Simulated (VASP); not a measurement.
Input of a VASP 6.6.1 run:

Contents of POSCAR:

```
Cs8Ca7GeF24
1.0
    8.9888280000      0.0000000000      0.0000000000
    0.0000000000      8.9888280000      0.0000000000
    0.0000000000      0.0000000000      8.9888280000
Cs Ge Ca F
8 1 7 24
Direct
    0.0000140000      0.0000950000      0.9998470000
    0.0004020000      0.0004450000      0.4995240000
    0.9996450000      0.5003160000      0.9998240000
    0.0001080000      0.5000950000      0.4994510000
    0.4991600000      0.0007460000      0.0004410000
    0.4986830000      0.0013070000      0.4987770000
    0.4995000000      0.4994990000      0.0002820000
    0.4990370000      0.4992430000      0.4990200000
    0.2489780000      0.2502370000      0.2494420000
    0.2492710000      0.2502950000      0.7502330000
    0.2494130000      0.7501450000      0.2495520000
    0.2497030000      0.7501830000      0.7496690000
    0.7505400000      0.2502120000      0.2494660000
    0.7496170000      0.2502690000      0.7495530000
    0.7495920000      0.7502540000      0.2496530000
    0.7493920000      0.7503720000      0.7494320000
    0.2482860000      0.2502270000      0.0012860000
    0.2485080000      0.2500450000      0.5001490000
    0.2498170000      0.7498690000      0.9998720000
    0.2497220000      0.7502940000      0.4993740000
    0.7504800000      0.2503900000      0.9998150000
    0.7504640000      0.2504170000      0.4992500000
    0.7491940000      0.7505640000      0.9997070000
    0.7495070000      0.7503450000      0.4993390000
    0.0021030000      0.2502840000      0.2489130000
    0.9997440000      0.2503000000      0.7500300000
    0.9997680000      0.7502560000      0.2495510000
    0.9996710000      0.7505850000      0.7496810000
    0.5007980000      0.2501020000      0.2488880000
    0.4991970000      0.2507060000      0.7503960000
    0.4992630000      0.7501850000      0.2500420000
    0.4994010000      0.7500160000      0.7493150000
    0.2483080000      0.0006630000      0.2489460000
    0.2499510000      0.0005250000      0.7501300000
    0.2484320000      0.4996370000      0.2493140000
    0.2495070000      0.5000040000      0.7499150000
    0.7506420000      0.0005270000      0.2496290000
    0.7489310000      0.0004800000      0.7493010000
    0.7504640000      0.4999920000      0.2494990000
    0.7494030000      0.5002130000      0.7493160000
```

The input INCAR.step1:

```
PREC = Accurate ; ENCUT = 520
ISMEAR = -1 ; SIGMA = 0.05
LREAL = Auto ; LASPH = True
NELM = 60 ; NBANDS = 188
ISYM = 0 ; GGA = PE
ALGO = Normal ; EDIFF = 1E-4
LWAVE = True ; LCHARG = False
```

INCAR.step2

```
PREC = Accurate ; ENCUT = 520
EDIFF = 1E-6 ; ISMEAR = -1
SIGMA = 0.05 ; LREAL = Auto
LASPH = True ; NELM = 60
ALGO = Normal ; ISIF = 2
LWAVE = False ; LCHARG = False
METAGGA = R2SCAN ; LMIXTAU = True
NBANDS = 188 ; ISYM = 0
ISTART = 1
```

File KPOINTS:

```
Automatic mesh
0
Gamma
  1 1 1
  0.25 0.25 0.25
```

Potentials or basis: VASP PAW PBE potentials, release 64 (Cs_sv, Ge_d, Ca_sv, F).

Command:

```console
$ cat potpaw_PBE.64/Cs_sv/POTCAR potpaw_PBE.64/Ge_d/POTCAR potpaw_PBE.64/Ca_sv/POTCAR potpaw_PBE.64/F/POTCAR > POTCAR
$ cp INCAR.step1 INCAR
$ mpirun -np 1 vasp_std > vasp.out
$ cp INCAR.step2 INCAR
$ mpirun -np 1 vasp_std > vasp.out
```

Q: What does it give for the largest force?

A: 0.044 eV/Å.

Q: Estimate the pressure.

A: 1.1 GPa.

Q: What does it give for the band gap on the k mesh?

A: 5.74 eV.

Forces on the atoms (eV/Å):
```
Cs  -0.002  0.004  0.000
Cs  -0.003  0.004 -0.004
Cs   0.006 -0.002  0.000
Cs   0.003 -0.005 -0.001
Cs   0.000  0.004  0.000
Cs   0.003  0.000 -0.001
Cs  -0.007  0.001  0.004
Cs  -0.005 -0.001 -0.006
Ge  -0.015  0.004 -0.014
Ca   0.014 -0.002  0.002
Ca   0.008 -0.003  0.005
Ca   0.005  0.001  0.002
Ca   0.003  0.000  0.006
Ca  -0.002  0.001  0.006
Ca   0.002  0.001  0.002
Ca  -0.001 -0.002  0.003
F   -0.002  0.001  0.044
F   -0.005  0.002 -0.034
F   -0.002  0.002 -0.003
F   -0.004  0.002  0.002
F    0.001 -0.001 -0.006
F    0.000 -0.001  0.003
F   -0.002 -0.001 -0.003
F   -0.001  0.000  0.008
F    0.040 -0.001  0.001
F   -0.006  0.000  0.000
F   -0.003  0.000 -0.001
F    0.001  0.000 -0.003
F   -0.024  0.002 -0.003
F    0.003 -0.001 -0.002
F    0.001  0.002 -0.005
F    0.003  0.002  0.000
F   -0.001  0.040  0.001
F   -0.003 -0.005  0.001
F   -0.003 -0.044 -0.002
F   -0.003  0.001  0.001
F   -0.001 -0.005 -0.001
F    0.002 -0.002  0.000
F    0.001  0.002 -0.002
F    0.000 -0.001  0.000
```

Caveat: the PAW data sets were made with another functional, which shifts forces and pressure a little; spin-orbit coupling is left out, which moves the levels of the heavy elements.

The r2SCAN single point behind this (40 atoms in its input) took 1.8 h on one MPI rank of Intel Xeon Platinum 8375C (Ice Lake). The host was shared with other jobs, which can slow a run.
